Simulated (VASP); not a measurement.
Input of a VASP 6.6.1 run:

Contents of INCAR:

```
SYSTEM = Al3B2Sb
PREC     = Accurate       ! precision mode
ENCUT    = 500            ! plane-wave cutoff, eV
EDIFF    = 1E-6           ! SCF threshold, eV
ISMEAR   = 0              ! smearing method
SIGMA    = 0.2            ! smearing width, eV
LREAL    = .FALSE.        ! projectors in reciprocal space
LASPH    = .TRUE.         ! aspherical terms in the spheres
NELM     = 120            ! most SCF steps
ALGO     = Normal         ! electronic algorithm
ISIF     = 2              ! what is computed and relaxed
LWAVE    = .FALSE.        ! write WAVECAR
LCHARG   = .TRUE.         ! write CHGCAR
GGA      = PE             ! functional
LELF     = .TRUE.         ! ELF
LVHAR    = .TRUE.       
NBANDS   = 32             ! bands
GGA_COMPAT= .FALSE.
```

The input KPOINTS:

```
Automatic mesh
0
G
  6 6 1
  0 0 0
```

POSCAR

```
Al3B2Sb
1.0
    3.4232487455      0.0000000000      0.0000000000
   -1.7116243728      2.9646203771      0.0000000000
    0.0000000000      0.0000000000     18.0125038287
Al B Sb
6 4 2
Direct
    0.3333333333      0.6666666667      0.1149068070
    0.6666666667      0.3333333333      0.8850931930
    0.0000000000      0.0000000000      0.0000000000
    0.3333333333      0.6666666667      0.3850931930
    0.6666666667      0.3333333333      0.6149068070
    0.0000000000      0.0000000000      0.5000000000
    0.6666666667      0.3333333333      0.0662817090
    0.3333333333      0.6666666667      0.9337182910
    0.6666666667      0.3333333333      0.4337182910
    0.3333333333      0.6666666667      0.5662817090
    0.0000000000      0.0000000000      0.2500000000
    0.0000000000      0.0000000000      0.7500000000
```

Potentials or basis: VASP PAW PBE potentials, release 64 (Al, B, Sb).

Command:

```console
$ cat potpaw_PBE.64/Al/POTCAR potpaw_PBE.64/B/POTCAR potpaw_PBE.64/Sb/POTCAR > POTCAR
$ mpirun -np 1 vasp_std > vasp.out
```

Q: Estimate the pressure.

A: 0.2 GPa.

Q: Predict the largest force.

A: 0.041 eV/Å.

Q: Estimate the band gap on the k mesh.

A: Zero (bands 20 and 21 overlap by 3.32 eV).

Forces in eV/Å, atoms in the order of the input:
```
Al   0.000  0.000  0.041
Al   0.000  0.000 -0.041
Al   0.000  0.000  0.000
Al   0.000  0.000 -0.041
Al   0.000  0.000  0.041
Al   0.000  0.000  0.000
B    0.000  0.000 -0.033
B    0.000  0.000  0.033
B    0.000  0.000  0.033
B    0.000  0.000 -0.033
Sb   0.000  0.000  0.000
Sb   0.000  0.000  0.000
```

Caveat: spin-orbit coupling is left out, which moves the levels of the heavy elements.

Cost: the PBE single point behind this (12 atoms in its input) took 59 s (wall time) on one MPI rank of Intel Xeon 8481C. The host was shared, so the time is rough.
